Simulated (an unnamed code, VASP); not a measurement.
## NbC4: VASP beside the unnamed code

```xyz
10
Lattice="0.0000 4.4801 4.4801 4.4801 0.0000 4.4801 4.4801 4.4801 0.0000" Properties=species:S:1:pos:R:3 pbc="T T T"
Nb    4.4801    4.4801    4.4801
Nb    6.7201    6.7201    6.7201
C     1.1200    1.1200    1.1200
C     3.3601    3.3601    1.1200
C     3.3601    1.1200    3.3601
C     1.1200    3.3601    3.3601
C     5.6001    5.6001    5.6001
C     3.3601    3.3601    5.6001
C     3.3601    5.6001    3.3601
C     5.6001    3.3601    3.3601
```

Alike in both runs: functional PBE; k mesh 8 × 8 × 8; occupations gaussian, width 0.1 eV; no spin polarisation.

The unnamed code relaxed the structure, and its values are those at the end. VASP's run is a single point on that final structure, the one shown.

|  | VASP | unnamed code |
| --- | --- | --- |
| version | VASP 6.6.1 | unnamed code |
| potentials or method | VASP PAW PBE potentials, release 64 (Nb_sv, C) | scalar-relativistic, plane waves, PAW |
| plane-wave cutoff (eV) | 520 | 420 |
| valence electrons in the cell | 58 | 58 |

```tsv
	VASP	unnamed code	unnamed code less VASP
gap on the k mesh at the Fermi level (eV)	none	none	-
pressure (GPa)	-0.1	0.0	+0.18
```

A gap of «none» marks a metal or a gap that the smearing closes.

Cost of the runs:

|  | VASP | unnamed code |
| --- | --- | --- |
| wall time | not given | 59 s |
| run on | 1 core | 1 thread |
| processor | Intel Xeon 6975P-C (Granite Rapids) | Arm Neoverse N1 |
| launch command | `mpirun -np 1 vasp_std > vasp.out` | `dft run input.yaml --threads 1 --pin off --max-ram 2560MiB --backend cpu --events-out ev --progress --plain --runs-dir out` |

Each run was timed once on a shared host, so it is rough. The unnamed code's time covers its whole relaxation, of 3 steps. The unnamed code was a development build. These times show the scale of the cost.
